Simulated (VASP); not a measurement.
# Al14GaO24 (a cell with a defect) in VASP: further runs

The runs below take Al14GaO24 (a cell with a defect) through single point, with PBE.

Everything below comes from runs of VASP 6.6.1. Logs are shortened: lines on timing, memory, paths and dates and some standing lists are left out, and cuts for length are marked.

## (1) The cell of the first run

The cell holds a defect, 39 atoms: a = 5.181 Å, b = 10.361 Å, c = 10.361 Å, α = 55.29°, β = 55.29°, γ = 55.29°.

## (2) Single point, PBE

INCAR

```
SYSTEM = Al14GaO24
ALGO = Normal
EDIFF = 1E-6
ENCUT = 520
GGA = PE
GGA_COMPAT = .FALSE.
ISIF = 2
ISMEAR = -1
LASPH = .TRUE.
LCHARG = .TRUE.
LELF = .TRUE.
LREAL = Auto
LVHAR = .TRUE.
LWAVE = .FALSE.
NBANDS = 124
NELECT = 202.0
NELM = 120
PREC = Accurate
SIGMA = 0.01
```

KPOINTS

```
Automatic mesh
0
Gamma
  1 1 1
  0.25 0.25 0.25
```

POSCAR

```
Al14GaO24
1.0
    2.4039417600      1.3879164200      4.3742070900
   -4.8078835200      2.7758328500      8.7484141900
    0.0000000000     -5.5516656900      8.7484141900
Ga Al O
1 14 24
Direct
    0.6906930848      0.3487723741      0.3611782839
    0.1437103740      0.0747830865      0.0756306953
    0.3541915446      0.1711673841      0.1736124547
    0.6434839737      0.3287317569      0.8171202367
    0.8421648740      0.4272050895      0.9301645068
    0.1617978622      0.0823935597      0.5696869797
    0.3426744697      0.1746913094      0.6774513468
    0.6539390099      0.8171752244      0.3242258490
    0.8529193865      0.9296330730      0.4230492207
    0.1457410215      0.5724111069      0.0837157597
    0.3389860466      0.6764516445      0.1734627137
    0.6501669037      0.8229517945      0.8243605077
    0.8524939618      0.9238657335      0.9249737838
    0.1566517422      0.5732251319      0.5766629072
    0.3551223091      0.6734749990      0.6767070136
    0.4495388102      0.0266421010      0.3733195461
    0.9698797748      0.1152689100      0.2744847001
    0.0972082387      0.3711849376      0.2009442420
    0.7492958845      0.2215570870      0.0276224309
    0.2780172219      0.2623296102      0.4848674195
    0.5573068509      0.4851018545      0.1146369447
    0.4387787806      0.0267068937      0.8775512467
    0.9394562394      0.1214280843      0.7880259818
    0.0476596427      0.3762684761      0.7248741588
    0.7523758151      0.1935014934      0.5594145474
    0.2518588883      0.2754135148      0.9677772885
    0.5206374456      0.4789099169      0.6390685854
    0.3970899401      0.5552942534      0.3730182604
    0.9439435212      0.6424844189      0.2589655337
    0.0566862355      0.8782382916      0.2186189740
    0.7478063817      0.7236822554      0.0262304580
    0.2449432079      0.7827170085      0.4735145147
    0.5645768408      0.9709265678      0.1216044638
    0.4375752429      0.5306674733      0.8772893292
    0.9295527616      0.6277083646      0.7805064789
    0.0588508561      0.8732934176      0.7227046530
    0.7501177956      0.7223383177      0.5276265539
    0.2508570363      0.7867791908      0.9625145716
    0.5613622556      0.9585020414      0.6297861832
```

Potentials or basis: VASP PAW PBE potentials, release 64 (Ga_d, Al, O).

Launch:

```sh
> cat potpaw_PBE.64/Ga_d/POTCAR potpaw_PBE.64/Al/POTCAR potpaw_PBE.64/O/POTCAR > POTCAR
> mpirun -np 1 vasp_std > vasp.out
```

OUTCAR:

```text
SYSTEM = Al14GaO24
   EDIFF = 1E-6
   ENCUT = 520
   GGA = PE
   ISIF = 2
   ISMEAR = -1
   LASPH = .TRUE.
   LREAL = Auto
   NELECT = 202.0
   NELM = 120
   PREC = Accurate

 ion  position               nearest neighbor table
   1  0.691  0.349  0.361-  28 1.81  25 1.82  18 1.84  20 2.18  17 2.40  21 2.41   7 2.74  11 2.85
                             3 2.87  14 3.10   6 3.13
   2  0.144  0.075  0.076-  30 1.84  19 1.87  22 1.88  17 1.92  26 1.96  33 2.02   3 2.62   9 2.78
                             5 2.82  13 2.84   3 3.25   7 3.27  11 3.28
   3  0.354  0.171  0.174-  18 1.80  19 1.88  16 1.89  17 1.91  33 1.95  26 2.00   2 2.62   8 2.84
                             4 2.86   1 2.87   2 3.25   6 3.28  10 3.31
   4  0.643  0.329  0.817-  27 1.78  23 1.88  26 1.88  24 1.97  34 2.02  19 2.05   5 2.72  15 2.75
                             7 2.80   3 2.86   5 3.26  13 3.30
   5  0.842  0.427  0.930-  21 1.81  35 1.88  26 1.89  34 1.98  19 1.99  24 2.00   4 2.72  10 2.80
                             2 2.82  14 2.84  12 3.24   4 3.26
   6  0.162  0.082  0.570-  25 1.78  20 1.85  16 1.90  39 1.96  36 1.98  23 2.04   7 2.54   9 2.78
                            13 2.87   1 3.13   3 3.28  15 3.36
   7  0.343  0.175  0.677-  20 1.81  25 1.81  22 1.89  24 1.90  23 1.96  39 2.07   6 2.54   1 2.74
                             4 2.80  12 2.82   2 3.27  14 3.28
   8  0.654  0.817  0.324-  29 1.77  32 1.87  33 1.90  37 1.98  30 2.02  16 2.03   9 2.72  11 2.75
                            15 2.82   3 2.84  13 3.26   9 3.26
   9  0.853  0.930  0.423-  17 1.82  39 1.87  32 1.87  16 1.97  30 2.00  37 2.02   8 2.72   6 2.78
[... 23 lines left out ...]
  26  0.252  0.275  0.968-   4 1.88   5 1.89   2 1.96   3 2.00
  27  0.521  0.479  0.639-   4 1.78  15 1.87  14 1.87
  28  0.397  0.555  0.373-  14 1.80  11 1.81   1 1.81
  29  0.944  0.642  0.259-   8 1.77  10 1.84  11 1.87
  30  0.057  0.878  0.219-   2 1.84  11 1.89   9 2.00   8 2.02
  31  0.748  0.724  0.026-  11 1.92  10 1.93  12 1.96  13 1.96
  32  0.245  0.783  0.474-   9 1.87   8 1.87  15 1.99  14 2.00
  33  0.565  0.971  0.122-  13 1.86   8 1.90   3 1.95   2 2.02
  34  0.438  0.531  0.877-  15 1.87  10 1.92   5 1.98   4 2.02
  35  0.930  0.628  0.781-  12 1.83   5 1.88  14 1.98  15 2.04
  36  0.059  0.873  0.723-  15 1.88  13 1.97   6 1.98  12 1.99
  37  0.750  0.722  0.528-  15 1.88  14 1.92   8 1.98   9 2.02
  38  0.251  0.787  0.963-  12 1.84  13 1.84  11 2.00  10 2.06
  39  0.561  0.959  0.630-  12 1.83   9 1.87   6 1.96   7 2.07

  LATTYP: Found a base centered monoclinic cell.
 ALAT       =    14.1357249055
 B/A-ratio  =     0.6802457681
 C/A-ratio  =     0.3664920511
 COS(beta)  =    -0.1016821385

  Lattice vectors:

 A1 = (   7.2118252800,  -1.3879164300,  -4.3742071000)
 A2 = (   2.4039417600,   6.9395821100,  -4.3742071000)
 A3 = (   2.4039417600,   1.3879164200,   4.3742070900)

Analysis of symmetry for initial positions (statically):
=====================================================================
 Subroutine PRICEL returns:
 Original cell was already a primitive cell.

 Routine SETGRP: Setting up the symmetry group for a
 base centered monoclinic supercell.

 Subroutine GETGRP returns: Found  1 space group operations
 (whereof  1 operations were pure point group operations)
 out of a pool of  4 trial point group operations.

The static configuration has the point symmetry C_1 .

Analysis of symmetry for dynamics (positions and initial velocities):
=====================================================================
 Subroutine PRICEL returns:
 Original cell was already a primitive cell.

 Routine SETGRP: Setting up the symmetry group for a
 base centered monoclinic supercell.

 Subroutine GETGRP returns: Found  1 space group operations
 (whereof  1 operations were pure point group operations)
 out of a pool of  4 trial point group operations.

The dynamic configuration has the point symmetry C_1 .

 Subroutine INISYM returns: Found  1 space group operations
 (whereof  1 operations are pure point group operations),
[... 42 lines left out ...]
   TEBEG  =    0.0;   TEEND  =   0.0 temperature during run
   PSTRESS=    0.0 pullay stress
   NELECT =     202.0000    total number of electrons
   NUPDOWN=      -1.0000    fix difference up-down
   EMIN   =  10.00;   EMAX   =-10.00  energy-range for DOS
   EFERMI =   0.00;   METHOD = LEGACY
   ISMEAR =    -1;   SIGMA  =   0.01  broadening in eV -4-tet -1-fermi 0-gaus
   EFERMI_NEDOS =   21; number of points for ismear=-14 and -15
   IALGO  =     38    algorithm
   IMIX   =      4    mixing-type and parameters
     AMIX     =   0.40;   BMIX     =  1.00
     AMIX_MAG =   1.60;   BMIX_MAG =  1.00
  volume/ion in A,a.u.               =       8.98        60.61
  Fermi-wavevector in a.u.,A,eV,Ry     =   1.362676  2.575085 25.264474  1.856886
  Thomas-Fermi vector in A             =   2.489145
   LORBIT       =      0    0 simple, 1 ext, 2 COOP (PROOUT), +10 PAW based schemes
   GGA     = PE    functional components
   LHFCALC =     F    Hartree Fock is set to
   AEXX    =    0.0000 exact exchange contribution
   IVDW    =     0    specifies the selected vdW correction
   LEPSILON=     F    determine dielectric tensor
   LRPA    =     F    only Hartree local field effects (RPA)
 non-spin polarized calculation
  energy-cutoff  :      520.00
  volume of cell :      350.27
 maximum number of plane-waves:      9444
 NGX is ok and might be reduce to    40
   NGX = 19   NGY = 39   NGZ = 39

 number of electron     202.0000008 magnetization

 Free energy of the ion-electron system (eV)
  ---------------------------------------------------
  ext. energy  EPLUGINS =         0.00000000
  ---------------------------------------------------
  free energy    TOTEN  =      -261.41603082 eV

  energy without entropy =     -261.41603082  energy(sigma->0) =     -261.41603082

 E-fermi :   6.6909     XC(G=0): -11.5121

 val. band max:        6.3971360841   @ k =   0.2500   0.2500   0.2500
 cond. band min:      11.4375978513   @ k =   0.2500   0.2500   0.2500
 fundamental gap:      5.0404617672
 Fermi energy:         6.6909082490

 k-point     1 :       0.2500    0.2500    0.2500
  band No.  band energies     occupation
      1     -13.7609      2.00000
      2     -12.8326      2.00000
      3     -12.8071      2.00000
      4     -12.7593      2.00000
      5     -12.5925      2.00000
      6     -12.4916      2.00000
[... 105 lines left out ...]
    112      15.0371      0.00000
    113      15.2246      0.00000
 [bands above 113 left out]

------------------------ aborting loop because EDIFF is reached ----------------------------------------

  FORCE on cell =-STRESS in cart. coord.  units (eV):
  Direction    XX          YY          ZZ          XY          YZ          ZX
  --------------------------------------------------------------------------------------
  -------------------------------------------------------------------------------------
  Total       47.2030845     44.2345329     42.9978073     -1.6389210     -2.0898563     -0.4163176
  in kB      215.9151532    202.3364796    196.6794805     -7.4967109     -9.5593678     -1.9043093
  external PRESSURE =     204.9770377 kB  Pullay stress =       0.0000000 kB

 VOLUME and BASIS-vectors are now :
 -----------------------------------------------------------------------------
  energy-cutoff  :      520.00
  volume of cell :      350.27
      direct lattice vectors                 reciprocal lattice vectors
     2.403941760  1.387916420  4.374207090     0.207991728  0.120084080  0.076204287
    -4.807883520  2.775832850  8.748414190    -0.103995864  0.060042040  0.038102144
     0.000000000 -5.551665690  8.748414190    -0.000000000 -0.120084080  0.038102144

 POSITION                                       TOTAL-FORCE (eV/Angst)
 -----------------------------------------------------------------------------------
     -0.01647     -0.07838      9.23218        -0.149751     -0.147325     -2.562149
     -0.01408     -0.01283      1.94450        -0.003067      0.042213      0.055924
      0.02850      0.00288      4.56558        -0.035231      0.026943      0.142030
     -0.03361     -2.73077     12.83912         0.008936      0.016326      0.028953
     -0.02944     -2.80926     15.55864        -0.030032      0.065680     -0.006209
     -0.00719     -2.70944      6.41241        -0.169321      0.142416      0.079655
[... 31 lines left out ...]
     -3.17970     -2.81142     16.40085         0.041382      0.003047      0.044211
     -3.25888     -0.05660     16.35052        -0.024511      0.002229      0.049941
 -----------------------------------------------------------------------------------
    total drift:                                0.005798     -0.005035     -0.000435

  FREE ENERGIE OF THE ION-ELECTRON SYSTEM (eV)
  ---------------------------------------------------
  free  energy   TOTEN  =      -261.4160308186 eV

  energy  without entropy=     -261.4160308186  energy(sigma->0) =     -261.41603082
```

It took 2.6 min on 1 thread of Intel Xeon 8481C, shared host; peak memory 0.54 GiB.

What came out:

| Quantity | Value |
| --- | --- |
| Free energy | -261.4160 eV |
| Largest force | 2.571 eV/Å |

Forces in eV/Å, atoms in the order of the input:
```
Ga  -0.150 -0.147 -2.562
Al  -0.003  0.042  0.056
Al  -0.035  0.027  0.142
Al   0.009  0.016  0.029
Al  -0.030  0.066 -0.006
Al  -0.169  0.142  0.080
Al   0.134 -0.071  0.264
Al  -0.006 -0.039  0.004
Al   0.053 -0.093 -0.018
Al  -0.022 -0.293 -0.033
Al  -0.095  0.015  0.126
Al   0.018  0.003 -0.015
Al   0.050  0.034  0.039
Al   0.188  0.147 -0.006
Al   0.008 -0.033  0.067
O   -0.034  0.010  0.052
O   -0.113 -0.028  0.124
O   -0.011 -0.265 -0.027
O    0.016  0.004  0.029
O    0.242  0.306  0.421
O    0.120 -0.150  0.091
O    0.022 -0.013  0.052
O    0.020  0.128  0.015
O    0.006 -0.022  0.058
O   -0.031  0.128  0.252
O   -0.011 -0.032  0.016
O   -0.063 -0.039  0.119
O    0.072  0.080  0.066
O   -0.044  0.081  0.110
O   -0.064  0.035  0.093
O   -0.016  0.015  0.007
O    0.003  0.017  0.019
O   -0.054  0.005  0.022
O   -0.009 -0.086  0.099
O   -0.006 -0.016  0.031
O   -0.016  0.020  0.037
O    0.007  0.000  0.056
O    0.041  0.003  0.044
O   -0.025  0.002  0.050
```

Levels at points of the mesh, in eV from the Fermi level:
```
           k point  band 99  band 100  band 101  band 102  band 103  band 104
(0.25, 0.25, 0.25)    -1.05     -0.79     -0.29      4.75      6.07      7.53
```

Caveat: the k points lie up to 1.22 Å⁻¹ apart, too coarse for converged energies, forces and pressures; the cell carries a net charge on a neutralising background, which shifts energy and pressure; the cell is charged against a uniform background, so pressure and absolute levels hang on convention.

(Part 1 of 2 ends here.)
